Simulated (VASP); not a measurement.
Al3B2Sb: relaxation of cell and atoms with PBE

Al3B2Sb:

```
Al B Sb
1.0
     4.63006    0.00000    0.00000
    -2.31503    4.00975    0.00000
     0.00000    0.00000    5.07039
Al B Sb
3 2 1
Direct
  0.68995 0.00000 0.00000
  0.00000 0.68995 0.00000
  0.31005 0.31005 0.00000
  0.00000 0.00000 0.19447
  0.00000 0.00000 0.80553
  0.00000 0.00000 0.50000
```

The cell was generated, and may not be a known phase.

```json
{
 "Program": "VASP 6.6.1",
 "Task": "relaxation of cell and atoms",
 "Functional": "PBE",
 "Potentials or basis": "VASP PAW PBE potentials, release 64 (Al, B, Sb)",
 "Cutoff": "500 eV",
 "k mesh": "4 × 4 × 3",
 "Occupations": "gaussian, width 0.2 eV",
 "Spin": "no spin polarisation",
 "Dipole correction": "no",
 "Further INCAR settings": "ALGO = Normal; EDIFF = 1e-07; IBRION = 2; EDIFFG = -0.08; NSW = 36; ISIF = 3"
}
```

```
Relaxed volume                        : 22.86 Å³/atom
Relaxed cell                          : a = 5.041 Å, b = 5.041 Å, c = 6.233 Å, α = 90.00°, β = 90.00°, γ = 120.00°
Space group after relaxing (to 0.1 Å) : P-62m (No. 189)
Energy gained by relaxing             : 3078.4 meV/atom
Ionic steps                           : 18
Pressure after relaxing               : 0.0 GPa
Largest force after relaxing          : 0.054 eV/Å
Band gap on the k mesh                : zero (bands 10 and 11 overlap by 1.34 eV)
```

Forces in eV/Å, atoms in the order of the input:
```
Al   0.004  0.000  0.000
Al  -0.002  0.003  0.000
Al  -0.002 -0.003  0.000
B    0.000  0.000  0.054
B    0.000  0.000 -0.054
Sb   0.000  0.000  0.000
```

Stress tensor (GPa, compression positive):
```
-0.03  0.00  0.00
 0.00 -0.03  0.00
 0.00  0.00  0.21
```

Step by step:
| step | energy change (eV) | largest force (eV/Å) | pressure (GPa) | volume (Å³) |
| --- | --- | --- | --- | --- |
| 1 | 0.0000 | 14.7775 | 95.82 | 94.13 |
| 2 | -4.8653 | 45.0876 | 4.70 | 266.52 |
| 3 | -10.3731 | 21.9286 | 1.60 | 231.78 |
| 4 | -12.1588 | 15.7059 | 0.49 | 215.02 |
| 5 | -15.8044 | 8.0303 | 6.63 | 148.20 |
| 6 | -15.8157 | 8.0099 | 9.69 | 140.05 |
| 7 | -16.7659 | 0.9473 | -8.58 | 177.53 |
| 8 | -17.8694 | 0.3640 | -4.55 | 157.27 |
| 9 | -17.8744 | 0.4666 | -4.27 | 156.60 |
| 10 | -17.8756 | 0.5859 | -4.00 | 155.97 |
| 11 | -18.3841 | 0.3401 | -1.86 | 145.72 |
| 12 | -18.4225 | 0.2659 | -0.85 | 142.72 |
| 13 | -18.4227 | 0.2604 | -0.74 | 142.43 |
| 14 | -18.4483 | 0.2374 | -0.29 | 140.12 |
| 15 | -18.4596 | 0.2095 | 0.34 | 137.39 |
| 16 | -18.4673 | 0.1085 | -0.01 | 137.69 |
| 17 | -18.4690 | 0.0664 | -0.26 | 137.92 |
| 18 | -18.4702 | 0.0545 | 0.05 | 137.16 |

Final structure:
```
Al B Sb
1.0
     5.04071    0.00000    0.00000
    -2.52036    4.36539    0.00000
     0.00000    0.00000    6.23323
Al B Sb
3 2 1
Direct
  0.60116 0.00000 0.00000
  0.00000 0.60116 0.00000
  0.39884 0.39884 0.00000
  0.00000 0.00000 0.13558
  0.00000 0.00000 0.86442
  0.00000 0.00000 0.50000
```

Levels at points of the mesh, in eV from the Fermi level:
| k point | band 6 | band 7 | band 8 | band 9 | band 10 | band 11 | band 12 | band 13 | band 14 |
| --- | --- | --- | --- | --- | --- | --- | --- | --- | --- |
| (0.00, 0.00, 0.00) | -4.64 | -2.12 | -0.92 | -0.92 | 0.52 | 0.59 | 0.59 | 0.71 | 1.54 |
| (0.50, 0.00, 0.00) | -4.52 | -1.64 | -1.30 | -0.21 | 0.18 | 0.21 | 1.19 | 1.83 | 2.14 |

Wall time 5.1 min on 1 thread of Intel Xeon 8481C (shared host), peak memory 0.23 GiB.

Caveat: the k points lie up to 0.36 Å⁻¹ apart in the final cell, too coarse for converged energies and pressures of a metal; the volume moved by over 15 % at a fixed basis, so the end points are rough; spin-orbit coupling is left out, which moves the levels of the heavy elements; the relaxation stopped at a loose force limit of 0.08 eV/Å, so its end isn't a converged minimum.
